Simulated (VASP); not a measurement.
# CuO (Cc) in VASP: further runs

Runs on CuO. Level: PBEsol. Tasks: single point.

Everything below comes from runs of VASP 6.6.1. Logs are shortened: lines on timing, memory, paths and dates and some standing lists are left out, and cuts for length are marked.

### 1 The cell of the first run

Symmetry: Cc, No. 9, monoclinic system. The conventional cell has a = 4.689 Å, b = 3.427 Å, c = 5.132 Å, α = 90.00°, β = 99.65°, γ = 90.00°. Within 2.5 Å of Cu (site symmetry 1) lie 4 O at 1.91 to 2.02 Å. O (site symmetry 1) has 4 Cu at 1.91 to 2.02 Å within 2.5 Å.

### 2 Single point, PBEsol

The input, INCAR:

```
PREC     = Accurate       # precision mode
ENCUT    = 520            # plane-wave cutoff, eV
EDIFF    = 1E-7           # SCF threshold, eV
ISMEAR   = -1             # smearing method
SIGMA    = 0.01           # smearing width, eV
LREAL    = False          # projectors in reciprocal space
LASPH    = True           # aspherical terms in the spheres
NELM     = 80             # most SCF steps
ALGO     = Normal         # electronic algorithm
ISIF     = 2              # what is computed and relaxed
LWAVE    = False          # write WAVECAR
LCHARG   = True           # write CHGCAR
GGA      = PS             # functional
LELF     = True           # ELF
LVHAR    = True         
NBANDS   = 25             # bands
```

The input, KPOINTS:

```
regular mesh
0
Gamma
  16 16 8
```

The input, POSCAR:

```
CuO
1.0
    2.3446500000     -1.7134000000      0.0000000000
    2.3446500000      1.7134000000      0.0000000000
   -0.8605500000      0.0000000000      5.0594400000
Cu O
2 2
Direct
    0.0032000000      0.4968000000      0.0000000000
    0.4968000000      0.0032000000      0.5000000000
    0.5714000000      0.4056000000      0.2537000000
    0.4056000000      0.5714000000      0.7537000000
```

Potentials or basis: VASP PAW PBE potentials, release 64 (Cu, O).

The run is started by

```bash
cat potpaw_PBE.64/Cu/POTCAR potpaw_PBE.64/O/POTCAR > POTCAR
mpirun -np 1 vasp_std > vasp.out
```

OUTCAR:

```text
PREC = Accurate
   ENCUT = 520
   EDIFF = 1E-7
   ISMEAR = -1
   LREAL = False
   LASPH = True
   NELM = 80
   ISIF = 2
   GGA = PS

 ion  position               nearest neighbor table
   1  0.003  0.497  0.000-   4 1.91   3 1.93   4 1.98   3 2.02
   2  0.497  0.003  0.500-   3 1.91   4 1.93   3 1.98   4 2.02
   3  0.571  0.406  0.254-   2 1.91   1 1.93   2 1.98   1 2.02
   4  0.406  0.571  0.754-   1 1.91   2 1.93   1 1.98   2 2.02

  LATTYP: Found a base centered monoclinic cell.
 ALAT       =     4.6893000000
 B/A-ratio  =     0.7307700510
 C/A-ratio  =     1.0944283424
 COS(beta)  =    -0.1676798048

  Lattice vectors:

 A1 = (   2.3446500000,  -1.7134000000,   0.0000000000)
 A2 = (   2.3446500000,   1.7134000000,   0.0000000000)
 A3 = (  -0.8605500000,   0.0000000000,   5.0594400000)

Analysis of symmetry for initial positions (statically):
=====================================================================
 Subroutine PRICEL returns:
 Original cell was already a primitive cell.

 Routine SETGRP: Setting up the symmetry group for a
 base centered monoclinic supercell.

 Subroutine GETGRP returns: Found  2 space group operations
 (whereof  1 operations were pure point group operations)
 out of a pool of  4 trial point group operations.

The static configuration has the point symmetry C_1 .
 The point group associated with its full space group is C_1h.

Analysis of symmetry for dynamics (positions and initial velocities):
=====================================================================
 Subroutine PRICEL returns:
 Original cell was already a primitive cell.

 Routine SETGRP: Setting up the symmetry group for a
 base centered monoclinic supercell.

 Subroutine GETGRP returns: Found  2 space group operations
 (whereof  1 operations were pure point group operations)
 out of a pool of  4 trial point group operations.

The dynamic configuration has the point symmetry C_1 .
 The point group associated with its full space group is C_1h.

 Subroutine INISYM returns: Found  2 space group operations
 (whereof  1 operations are pure point group operations),
 and found     1 'primitive' translations

----------------------------------------------------------------------------------------

                                     Primitive cell

  volume of cell :      40.6508

  direct lattice vectors                    reciprocal lattice vectors
     2.344650000 -1.713400000  0.000000000     0.213251445 -0.291817439  0.036271510
     2.344650000  1.713400000  0.000000000     0.213251445  0.291817439  0.036271510
    -0.860550000  0.000000000  5.059440000     0.000000000  0.000000000  0.197650333

  length of vectors
     2.903984019  2.903984019  5.132102826     0.363248151  0.363248151  0.197650333

  position of ions in fractional coordinates (direct lattice)
     0.003200000  0.496800000  0.000000000
     0.496800000  0.003200000  0.500000000
     0.571400000  0.405600000  0.253700000
     0.405600000  0.571400000  0.753700000

  ion indices of the primitive-cell ions
   primitive index   ion index
                 1           1
                 2           2
                 3           3
                 4           4

----------------------------------------------------------------------------------------

 KPOINTS: regular mesh

Automatic generation of k-mesh.
 Grid dimensions read from file:
 generate k-points for:   16   16    8

 Generating k-lattice:

  Cartesian coordinates                     Fractional coordinates (reciprocal lattice)
     0.013328215 -0.018238590  0.002266969     0.062500000 -0.000000000  0.000000000
     0.013328215  0.018238590  0.002266969    -0.000000000  0.062500000  0.000000000
     0.000000000  0.000000000  0.024706292     0.000000000  0.000000000  0.125000000

  Length of vectors
     0.022703009  0.022703009  0.024706292

  Shift w.r.t. Gamma in fractional coordinates (k-lattice)
     0.000000000  0.000000000  0.000000000

 Subroutine IBZKPT returns following result:
 ===========================================

 Found    554 irreducible k-points:

 Following reciprocal coordinates:
            Coordinates               Weight
  0.000000  0.000000  0.000000      1.000000
  0.062500  0.000000  0.000000      4.000000
  0.125000  0.000000  0.000000      4.000000
  0.187500  0.000000 -0.000000      4.000000
  0.250000  0.000000  0.000000      4.000000
  0.312500  0.000000  0.000000      4.000000
[... 16 lines left out ...]
 -0.125000  0.062500  0.000000      4.000000
 -0.062500  0.062500  0.000000      2.000000
 [... further k-points ...]
   k-points           NKPTS =    554   k-points in BZ     NKDIM =    554   number of bands    NBANDS=     25
   number of dos      NEDOS =    301   number of ions     NIONS =      4
   total plane-waves  NPLWV =  23040
   dimension x,y,z NGX =    24 NGY =   24 NGZ =   40
   dimension x,y,z NGXF=    48 NGYF=   48 NGZF=   80
   ions per type =               2   2
   NGX,Y,Z   is equivalent  to a cutoff of  13.74, 13.74, 12.96 a.u.
   NGXF,Y,Z  is equivalent  to a cutoff of  27.48, 27.48, 25.91 a.u.
 SYSTEM =  unknown system
   PREC   = accura    normal or accurate (medium, high low for compatibility)
   ISTART =      0    job   : 0-new  1-cont  2-samecut
   ICHARG =      2    charge: 1-file 2-atom 10-const
   ISPIN  =      1    spin polarized calculation?
   LNONCOLLINEAR =      F non collinear calculations
   LSORBIT =      F    spin-orbit coupling
   LASPH  =      T    aspherical Exc in radial PAW
   ENCUT  =  520.0 eV  38.22 Ry    6.18 a.u.   5.40  5.40  9.54*2*pi/ulx,y,z
   NELM   =     80;   NELMIN=  2; NELMDL= -5     # of ELM steps
   EDIFF  = 0.1E-06   stopping-criterion for ELM
   LREAL  =      F    real-space projection
   EDIFFG = 0.1E-05   stopping-criterion for IOM
   NSW    =      0    number of steps for IOM
   IBRION =     -1    ionic relax: 0-MD 1-quasi-New 2-CG
   NFREE  =      0    steps in history (QN), initial steepest desc. (CG)
   ISIF   =      2    stress and relaxation
   ISYM   =      2    0-nonsym 1-usesym 2-fastsym
   POTIM  = 0.5000    time-step for ionic-motion
   TEBEG  =    0.0;   TEEND  =   0.0 temperature during run
   PSTRESS=    0.0 pullay stress
   NELECT =      34.0000    total number of electrons
   NUPDOWN=      -1.0000    fix difference up-down
   EMIN   =  10.00;   EMAX   =-10.00  energy-range for DOS
   EFERMI =   0.00;   METHOD = LEGACY
   ISMEAR =    -1;   SIGMA  =   0.01  broadening in eV -4-tet -1-fermi 0-gaus
   EFERMI_NEDOS =   21; number of points for ismear=-14 and -15
   IALGO  =     38    algorithm
   IMIX   =      4    mixing-type and parameters
     AMIX     =   0.40;   BMIX     =  1.00
     AMIX_MAG =   1.60;   BMIX_MAG =  1.00
  volume/ion in A,a.u.               =      10.16        68.58
  Fermi-wavevector in a.u.,A,eV,Ry     =   1.542451  2.914810 32.370373  2.379155
  Thomas-Fermi vector in A             =   2.648254
   LORBIT       =      0    0 simple, 1 ext, 2 COOP (PROOUT), +10 PAW based schemes
   GGA     = PS    functional components
   LHFCALC =     F    Hartree Fock is set to
   AEXX    =    0.0000 exact exchange contribution
   IVDW    =     0    specifies the selected vdW correction
   LEPSILON=     F    determine dielectric tensor
   LRPA    =     F    only Hartree local field effects (RPA)
 non-spin polarized calculation
  energy-cutoff  :      520.00
  volume of cell :       40.65
 maximum number of plane-waves:      1129
 NGX is ok and might be reduce to    24

 number of electron      33.9999999 magnetization

 Free energy of the ion-electron system (eV)
  ---------------------------------------------------
  ext. energy  EPLUGINS =         0.00000000
  ---------------------------------------------------
  free energy    TOTEN  =       -21.29645410 eV

  energy without entropy =      -21.29571591  energy(sigma->0) =      -21.29608501

 E-fermi :   5.5113     XC(G=0): -12.1684

 val. band max:        5.5106125844   @ k =  -0.3125   0.0625   0.2500
 cond. band min:       5.5154796387   @ k =  -0.2500   0.3125   0.3750
 fundamental gap:      0.0048670543
 Fermi energy:         5.5113362194

 k-point     1 :       0.0000    0.0000    0.0000
  band No.  band energies     occupation
      1     -14.3320      2.00000
      2     -12.9863      2.00000
      3      -2.6742      2.00000
      4      -0.0469      2.00000
      5       0.3183      2.00000
      6       2.1254      2.00000
[... 17 lines left out ...]
     24      21.7230      0.00000
     25      22.1117      0.00000

 k-point     2 :       0.0625    0.0000    0.0000
  band No.  band energies     occupation
      1     -14.3048      2.00000
      2     -12.9775      2.00000
      3      -2.6303      2.00000
      4      -0.0537      2.00000
      5       0.3067      2.00000
      6       1.7494      2.00000
[... 17 lines left out ...]
     24      21.5501      0.00000
     25      22.3044      0.00000

 k-point     3 :       0.1250    0.0000    0.0000
  band No.  band energies     occupation
      1     -14.2262      2.00000
      2     -12.9523      2.00000
      3      -2.5039      2.00000
      4      -0.0776      2.00000
      5       0.2775      2.00000
      6       1.1225      2.00000
[... 17 lines left out ...]
     24      21.0706      0.00000
     25      22.1777      0.00000

 k-point     4 :       0.1875    0.0000   -0.0000
  band No.  band energies     occupation
      1     -14.1053      2.00000
      2     -12.9144      2.00000
      3      -2.3114      2.00000
      4      -0.1235      2.00000
      5       0.2075      2.00000
      6       0.4781      2.00000
[... 17 lines left out ...]
     24      20.5389      0.00000
     25      21.8893      0.00000
[... 477 lines left out ...]
 k-point    22 :      -0.1875    0.0625    0.0000
  band No.  band energies     occupation
      1     -14.0530      2.00000
      2     -12.8933      2.00000
      3      -2.2318      2.00000
      4      -0.1639      2.00000
      5       0.1471      2.00000
      6       0.3145      2.00000
[... 17 lines left out ...]
     24      19.8955      0.00000
     25      21.3005      0.00000

 k-point    23 :      -0.1250    0.0625    0.0000
  band No.  band energies     occupation
      1     -14.1798      2.00000
      2     -12.9337      2.00000
      3      -2.4322      2.00000
      4      -0.1098      2.00000
      5       0.2383      2.00000
      6       0.8887      2.00000
[... 17 lines left out ...]
     24      20.2929      0.00000
     25      21.7757      0.00000

 k-point    24 :      -0.0625    0.0625    0.0000
  band No.  band energies     occupation
      1     -14.2671      2.00000
      2     -12.9632      2.00000
      3      -2.5711      2.00000
      4      -0.0748      2.00000
      5       0.2803      2.00000
      6       1.4239      2.00000
[... 17 lines left out ...]
     24      20.8604      0.00000
     25      22.2524      0.00000

 [... further k-points ...]

------------------------ aborting loop because EDIFF is reached ----------------------------------------

  FORCE on cell =-STRESS in cart. coord.  units (eV):
  Direction    XX          YY          ZZ          XY          YZ          ZX
  --------------------------------------------------------------------------------------
  -------------------------------------------------------------------------------------
  Total       -0.6139684     -0.0344960     -0.9188841      0.0000000      0.0000000     -0.2896490
  in kB      -24.1984383     -1.3595981    -36.2161329      0.0000000      0.0000000    -11.4159841
  external PRESSURE =     -20.5913897 kB  Pullay stress =       0.0000000 kB

 VOLUME and BASIS-vectors are now :
 -----------------------------------------------------------------------------
  energy-cutoff  :      520.00
  volume of cell :       40.65
      direct lattice vectors                 reciprocal lattice vectors
     2.344650000 -1.713400000  0.000000000     0.213251445 -0.291817439  0.036271510
     2.344650000  1.713400000  0.000000000     0.213251445  0.291817439  0.036271510
    -0.860550000  0.000000000  5.059440000     0.000000000  0.000000000  0.197650333

 POSITION                                       TOTAL-FORCE (eV/Angst)
 -----------------------------------------------------------------------------------
      1.17233      0.84573      0.00000        -0.614456      0.336496      0.236010
      0.74205     -0.84573      2.52972        -0.614456     -0.336496      0.236010
      2.07240     -0.28408      1.28358         0.614456      0.369908     -0.236010
      1.64213      0.28408      3.81330         0.614456     -0.369908     -0.236010
 -----------------------------------------------------------------------------------
    total drift:                               -0.000125      0.000000     -0.000545

  FREE ENERGIE OF THE ION-ELECTRON SYSTEM (eV)
  ---------------------------------------------------
  free  energy   TOTEN  =       -21.2964540975 eV

  energy  without entropy=      -21.2957159143  energy(sigma->0) =      -21.29608501
```

Wall time 3.2 min (1 thread of Intel Xeon 6975P-C (Granite Rapids), shared host); peak memory 0.54 GiB.

What came out:

- Free energy: -21.2965 eV
- Pressure: -2.1 GPa
- Largest force: 0.755 eV/Å
- Band gap on the k mesh: zero (bands 17 and 18 overlap by 0.73 eV)

Forces in eV/Å, atoms in the order of the input:
```
Cu  -0.614  0.336  0.236
Cu  -0.614 -0.336  0.236
O    0.614  0.370 -0.236
O    0.614 -0.370 -0.236
```

Stress tensor (GPa, compression positive):
```
-2.42  0.00 -1.14
 0.00 -0.14  0.00
-1.14  0.00 -3.62
```

Caveat: the PAW data sets were made with another functional, which shifts forces and pressure a little; semilocal functionals often make such compounds metallic where correlation or magnetic order opens a gap, which also shifts bond lengths. With open d or f shells a metallic result of PBEsol can be an artefact of self-interaction; +U or a hybrid may open a gap.

### 3 Single point, PBEsol

The input, INCAR:

```
  PREC = Accurate
  ENCUT = 520
  EDIFF = 1E-7
  ISMEAR = -1
  SIGMA = 0.02
  LREAL = False
  LASPH = True
  NELM = 100
  ALGO = Normal
  ISIF = 2
  LWAVE = False
  LCHARG = False
  GGA = PS
  NBANDS = 25
```

KPOINTS is that of step 2.

POSCAR is that of step 2.

Potentials or basis: VASP PAW PBE potentials, release 64 (Cu, O).

The run is started by

```bash
cat potpaw_PBE.64/Cu/POTCAR potpaw_PBE.64/O/POTCAR > POTCAR
mpirun -np 1 vasp_std > vasp.out
```

Wall time 3.2 min (1 thread of Intel Xeon 6975P-C (Granite Rapids), shared host); peak memory 0.54 GiB.

Results (log left out):

```yaml
Free_energy: -21.2976 eV
Pressure: -2.1 GPa
Largest_force: 0.756 eV/Å
Band_gap_on_the_k_mesh: zero (bands 17 and 18 overlap by 0.73 eV)
```

Forces on the atoms (eV/Å):
```
Cu  -0.615  0.336  0.236
Cu  -0.615 -0.336  0.236
O    0.615  0.370 -0.236
O    0.615 -0.370 -0.236
```

Stress tensor (GPa, compression positive):
```
-2.42  0.00 -1.14
 0.00 -0.14  0.00
-1.14  0.00 -3.60
```

Levels at points of the mesh, in eV from the Fermi level:
```tsv
k point	band 13	band 14	band 15	band 16	band 17	band 18	band 19	band 20	band 21	band 22
(0.00, 0.00, 0.00)	-2.30	-2.20	-2.12	-1.63	0.22	0.92	1.65	5.92	8.10	13.23
(0.50, 0.00, 0.00)	-2.03	-1.57	-1.47	-1.38	-0.04	0.29	4.80	6.21	6.90	11.00
(0.50, 0.50, 0.00)	-2.11	-2.11	-1.68	-1.20	-0.63	1.07	3.27	6.96	8.48	9.93
(0.00, 0.00, 0.50)	-2.21	-2.21	-1.45	-1.45	0.24	0.24	3.87	3.87	11.57	11.57
(0.50, 0.00, 0.50)	-2.18	-2.13	-1.72	-1.58	-0.09	0.74	5.05	6.47	7.98	8.47
(0.50, 0.50, 0.50)	-1.64	-1.64	-1.28	-1.28	-0.43	-0.43	5.13	5.13	8.93	8.93
```

Caveat: the PAW data sets were made with another functional, which shifts forces and pressure a little; semilocal functionals often make such compounds metallic where correlation or magnetic order opens a gap, which also shifts bond lengths.

### 4 Single point, PBEsol

The input, INCAR:

```
SYSTEM = CuO
PREC     = Accurate       ! precision mode
ENCUT    = 520            ! plane-wave cutoff, eV
EDIFF    = 1E-6           ! SCF threshold, eV
ISMEAR   = -1             ! smearing method
SIGMA    = 0.05           ! smearing width, eV
LREAL    = .FALSE.        ! projectors in reciprocal space
LASPH    = .TRUE.         ! aspherical terms in the spheres
NELM     = 80             ! most SCF steps
ALGO     = Normal         ! electronic algorithm
ISIF     = 2              ! what is computed and relaxed
LWAVE    = .FALSE.        ! write WAVECAR
LCHARG   = .FALSE.        ! write CHGCAR
GGA      = PS             ! functional
NBANDS   = 25             ! bands
```

The input, KPOINTS:

```
regular mesh
0
G
  16 16 8
  0 0 0
```

POSCAR is that of step 3.

The run is started by

```bash
cat potpaw_PBE.64/Cu/POTCAR potpaw_PBE.64/O/POTCAR > POTCAR
mpirun -np 1 vasp_std > vasp.out
```

Wall time 2.9 min (1 thread of Intel Xeon 6975P-C (Granite Rapids), shared host); peak memory 0.54 GiB.

Results (log left out):

| Property | Result |
| --- | --- |
| Free energy | -21.3054 eV |
| Pressure | -2.0 GPa |
| Largest force | 0.757 eV/Å |
| Band gap on the k mesh | zero (bands 17 and 18 overlap by 0.73 eV) |

Forces in eV/Å, atoms in the order of the input:
```
Cu  -0.616  0.335  0.237
Cu  -0.616 -0.335  0.237
O    0.616  0.370 -0.237
O    0.616 -0.370 -0.237
```

Stress tensor (GPa, compression positive):
```
-2.38  0.00 -1.11
 0.00 -0.11  0.00
-1.11  0.00 -3.51
```

Levels at points of the mesh, in eV from the Fermi level:
| k point | band 14 | band 15 | band 16 | band 17 | band 18 | band 19 | band 20 | band 21 |
| --- | --- | --- | --- | --- | --- | --- | --- | --- |
| (0.00, 0.00, 0.00) | -2.20 | -2.12 | -1.63 | 0.22 | 0.92 | 1.65 | 5.92 | 8.10 |
| (0.50, 0.00, 0.00) | -1.58 | -1.47 | -1.38 | -0.04 | 0.29 | 4.80 | 6.21 | 6.90 |
| (0.50, 0.50, 0.00) | -2.11 | -1.69 | -1.20 | -0.64 | 1.07 | 3.27 | 6.96 | 8.48 |
| (0.00, 0.00, 0.50) | -2.22 | -1.45 | -1.45 | 0.24 | 0.24 | 3.87 | 3.87 | 11.57 |
| (0.50, 0.00, 0.50) | -2.13 | -1.72 | -1.58 | -0.09 | 0.74 | 5.05 | 6.47 | 7.98 |
| (0.50, 0.50, 0.50) | -1.64 | -1.28 | -1.28 | -0.43 | -0.43 | 5.13 | 5.13 | 8.93 |

Caveat: the PAW data sets were made with another functional, which shifts forces and pressure a little; semilocal functionals often make such compounds metallic where correlation or magnetic order opens a gap, which also shifts bond lengths. With open d or f shells a metallic result of PBEsol can be an artefact of self-interaction; +U or a hybrid may open a gap.

### 5 Overview

| smearing | gap on the mesh (eV) | pressure (GPa) | largest force (eV/Å) |
| --- | --- | --- | --- |
| fermi-dirac 0.01 eV | none | -2.1 | 0.76 |
| fermi-dirac 0.02 eV | none | -2.1 | 0.76 |
| fermi-dirac 0.05 eV | none | -2.0 | 0.76 |

Alike in all rows: task single point; level PBEsol; potentials or basis VASP PAW PBE potentials, release 64 (Cu, O); no spin polarisation; cell as given; k mesh 16 × 16 × 8; cutoff (eV) 520.

Caveats: the PAW data sets were made with another functional, which shifts forces and pressure a little; semilocal functionals often make such compounds metallic where correlation or magnetic order opens a gap, which also shifts bond lengths.

Total energies depend on the potentials used, so only differences within one code and one set of settings carry meaning.
